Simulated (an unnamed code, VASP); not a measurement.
## KBr in VASP and in the unnamed code

```
K Br
1.0
     0.00000    2.96325    3.29250
     2.96325    0.00000    3.29250
     2.96325    2.96325    0.00000
K Br
1 1
Direct
  0.00000 0.00000 0.00000
  0.50000 0.50000 0.50000
```

Alike in both runs: task single point; functional PBE; k mesh 6 × 6 × 6; occupations gaussian, width 0.05 eV; no spin polarisation.

|  | VASP | unnamed code |
| --- | --- | --- |
| version | VASP 6.6.1 | unnamed code |
| potentials or method | VASP PAW PBE potentials, release 64 (K_sv, Br) | scalar-relativistic, plane waves, PAW |
| plane-wave cutoff (eV) | 500 | 420 |
| valence electrons in the cell | 16 | 16 |

```tsv
	VASP	unnamed code	unnamed code less VASP
gap on the k mesh at the Fermi level (eV)	4.94	4.94	+0.004
pressure (GPa)	7.9	7.7	-0.13
traceless stress, the component that is largest in VASP (GPa)	-5.58	-5.50	+0.085
```

The functional is the same, so the differences come from potentials, cutoffs and numerics.

How long it took:

- unnamed code: 1.4 s of wall time on 1 thread (processor not recorded), started by `dft run input.yaml --threads 1 --pin off --max-ram 1228MiB --backend cpu --events-out ev --progress --plain --runs-dir out`.

Each run was timed once on a shared host, so it is rough. A time includes anything else that the run computed. The unnamed code was a development build.
